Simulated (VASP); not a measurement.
Write the native input for VASP 6.6.1 that does the following.

```yaml
Task: single point
Functional: PBE
Potentials_or_basis: VASP PAW PBE potentials, release 64 (Ti_sv, O)
Cutoff: 520 eV
k_mesh: 3 × 3 × 2
Occupations: gaussian, width 0.05 eV
Spin: collinear spin, zero start
Starting_moments: "[0.0, 0.0, 0.0, 0.0, 0.0, 0.0, 0.0, 0.0, 0.0, 0.0, 0.0, 0.0, 0.0, 0.0, 0.0, 0.0, 0.0, 0.0, 0.0] μB"
Dipole_correction: no
Further_INCAR_settings: LREAL = Auto; ALGO = Normal; EDIFF = 1e-07; NBANDS = 94
```

The structure of Ti6O13 (a cell with a defect) lies in POSCAR:

```
Ti6O13
1.0
   -2.9684730000     -4.7076070000      0.0000000000
    2.9680560000     -4.7076070000      0.0000000000
    1.4835700000      0.2423530000      7.0834650000
Ti O
6 13
Direct
    0.8705702003      0.5581677349      0.6648719236
    0.1253298197      0.4433475666      0.3361033054
    0.4996048790      0.5015557498      0.0011998365
    0.4237967433      0.0917232834      0.7120138237
    0.5712280063      0.9110813987      0.2921198877
    0.9969210023      0.0000283348      0.0009477000
    0.7986908161      0.3675548107      0.8686134540
    0.0565488713      0.2568385495      0.5495282323
    0.7259119763      0.5952150443      0.1854765994
    0.2702651381      0.4101741149      0.8136791810
    0.9408594346      0.7442345665      0.4516524046
    0.1988587094      0.6339359067      0.1329909868
    0.3143291618      0.8807464402      0.8771307545
    0.5006844435      0.8046797008      0.5452104302
    0.1953546011      0.1194769346      0.1941388854
    0.8015145849      0.8827750118      0.8087314612
    0.4966669401      0.2040767553      0.4570355045
    0.6811640476      0.1233203879      0.1248780081
    0.5008700163      0.5033937219      0.4996719826
```

One way to write it, as run:

INCAR

```
SYSTEM = Ti6O13
PREC     = Accurate       ! precision mode
ENCUT    = 520            ! plane-wave cutoff, eV
EDIFF    = 1E-7           ! SCF threshold, eV
ISMEAR   = 0              ! smearing method
SIGMA    = 0.05           ! smearing width, eV
LREAL    = Auto         
LASPH    = .True.         ! aspherical terms in the spheres
NELM     = 150            ! most SCF steps
ALGO     = Normal         ! electronic algorithm
ISIF     = 2              ! what is computed and relaxed
LWAVE    = .False.        ! write WAVECAR
LCHARG   = .True.         ! write CHGCAR
ISPIN    = 2              ! spin polarisation
MAGMOM   = 0 0 0 0 0 0 0 0 0 0 0 0 0 0 0 0 0 0 0 ! initial moments
LORBIT   = 11             ! projections on sites
LMAXMIX  = 4              ! l up to which the mixer works
GGA      = PE             ! functional
LELF     = .True.         ! ELF
LVHAR    = .True.       
NBANDS   = 94             ! bands
```

KPOINTS

```
Automatic mesh
0
Gamma
  3 3 2
  0 0 0
```

Potentials or basis: VASP PAW PBE potentials, release 64 (Ti_sv, O).

The run is started by

```bash
$ cat potpaw_PBE.64/Ti_sv/POTCAR potpaw_PBE.64/O/POTCAR > POTCAR
$ mpirun -np 1 vasp_std > vasp.out
```

Results of the run:

```json
{"Pressure": "8.0 GPa", "Largest force": "0.088 eV/Å", "Band gap on the k mesh": "1.47 eV", "Net moment": "0.00 μB per cell", "Valence electrons inside the program's atomic spheres": "Ti 10.27, 10.25, 10.31, 10.30, 10.23 (each value once); O 5.09, 5.06, 5.10, 5.07, 5.03, 5.02, 4.78 (each value once)"}
```

Caveat: the k points lie up to 0.44 Å⁻¹ apart.

Run time: 14 min on 1 thread of Intel(R) Xeon(R) Platinum 8488C (Sapphire Rapids), with other jobs on the host, peak memory 0.48 GiB.
